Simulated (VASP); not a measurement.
Set up this calculation in VASP 6.6.1, as the native input.

| Property | Result |
| --- | --- |
| Task | single point |
| Functional | PBE |
| Potentials or basis | VASP PAW PBE potentials, release 64 (Cs_sv, Zn, As) |
| Cutoff | 400 eV |
| k mesh | 4 × 3 × 2 |
| Occupations | fermi-dirac, width 0.05 eV |
| Spin | no spin polarisation |
| Dipole correction | no |
| Further INCAR settings | ALGO = Normal; EDIFF = 1e-06; NBANDS = 46 |

The structure of CsZn4As3 lies in POSCAR:

```
CsZn4As3
1.0
    4.2527460000     -0.0463510000      0.0840860000
   -0.0463510000      4.3476070000      0.1090320000
    0.2127040000      0.2758090000     10.0939490000
Cs Zn As
1 4 3
Direct
    0.9782679119      0.9832591183      0.5172074533
    1.0123174297      0.5358108140      0.1565107721
    0.5196309280      0.9834171259      0.1519248193
    0.5183933746      0.0192480578      0.8429640095
    0.4805708893      0.4632496819      0.2627085472
    0.0160077144      0.5086602101      0.8274323295
    0.5037077588      0.4880782141      0.6918523251
    0.9988654356     -0.0025841880      0.9935696287
```

One way to write it, as run:

INCAR

```
ALGO = Normal ; EDIFF = 1E-6
ENCUT = 400 ; GGA = PE
GGA_COMPAT = F ; ISIF = 2
ISMEAR = -1 ; LASPH = T
LCHARG = F ; LREAL = F
LWAVE = F ; NBANDS = 46
NELM = 120 ; PREC = Accurate
SIGMA = 0.05
```

KPOINTS

```
k-points
0
Gamma
  4 3 2
```

Potentials or basis: VASP PAW PBE potentials, release 64 (Cs_sv, Zn, As).

Run with:

```bash
$ cat potpaw_PBE.64/Cs_sv/POTCAR potpaw_PBE.64/Zn/POTCAR potpaw_PBE.64/As/POTCAR > POTCAR
$ mpirun -np 1 vasp_std > vasp.out
```

Results of the run:

| Property | Result |
| --- | --- |
| Pressure | 5.6 GPa |
| Largest force | 0.963 eV/Å |
| Band gap on the k mesh | zero (bands 36 and 37 overlap by 0.19 eV) |

Caveat: the k points lie up to 0.48 Å⁻¹ apart; semilocal functionals underestimate gaps, and a narrow one can read as zero; spin-orbit coupling is left out, which moves the levels of the heavy elements.

It took 79 s on 1 thread of Intel(R) Xeon(R) Processor (Emerald Rapids) (shared host), peak memory 0.26 GiB.
